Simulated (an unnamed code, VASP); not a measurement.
## Ta2Si4B in VASP and in the unnamed code

```xyz
7
Lattice="5.8097 0.0000 0.0000 0.0000 5.8097 0.0000 0.0000 0.0000 3.3789" Properties=species:S:1:pos:R:3 pbc="T T T"
Ta    2.9048    0.0000    1.6894
Ta    0.0000    2.9048    1.6894
Si    1.3550    1.3550    0.0000
Si    4.4547    1.3550    0.0000
Si    4.4547    4.4547    0.0000
Si    1.3550    4.4547    0.0000
B     0.0000    0.0000    0.0000
```

Alike in both runs: task relaxation of cell and atoms; functional PBE; k mesh 4 × 4 × 6; occupations gaussian, width 0.1 eV; no spin polarisation.

```csv
,VASP,unnamed code
version,VASP 6.6.1,unnamed code
potentials or method,"VASP PAW PBE potentials, release 64 (Ta_sv_GW, Si, B)","scalar-relativistic, plane waves, PAW"
plane-wave cutoff (eV),560,420
valence electrons in the cell,45,45
```

```csv
,VASP,unnamed code,unnamed code less VASP
"gap on the k mesh at the Fermi level, each at its own relaxed structure (eV)",none,none,-
relaxed volume (Å³/atom),16.68,15.82,-0.857
relaxed length of the cell vector where the two differ most in proportion (Å),3.356,3.663,+0.3068
```

A gap of «none» marks a metal or a gap that the smearing closes.

Neither program's run includes spin-orbit coupling.

Cost of the runs:

|  | VASP | unnamed code |
| --- | --- | --- |
| wall time | not given | 32 s |
| run on | 1 core | 1 thread |
| processor | Intel Xeon Platinum 8259CL (Skylake/Cascade Lake) | Arm Neoverse V2 |
| launch command | `mpirun -np 1 vasp_std > vasp.out` | `dft run input.yaml --threads 1 --pin off --max-ram 2560MiB --backend cpu --events-out ev --progress --plain --runs-dir out` |

Each time is that of a single run on a shared host, so it is rough. The unnamed code's time covers its whole relaxation, of 7 steps. The unnamed code was a development build.
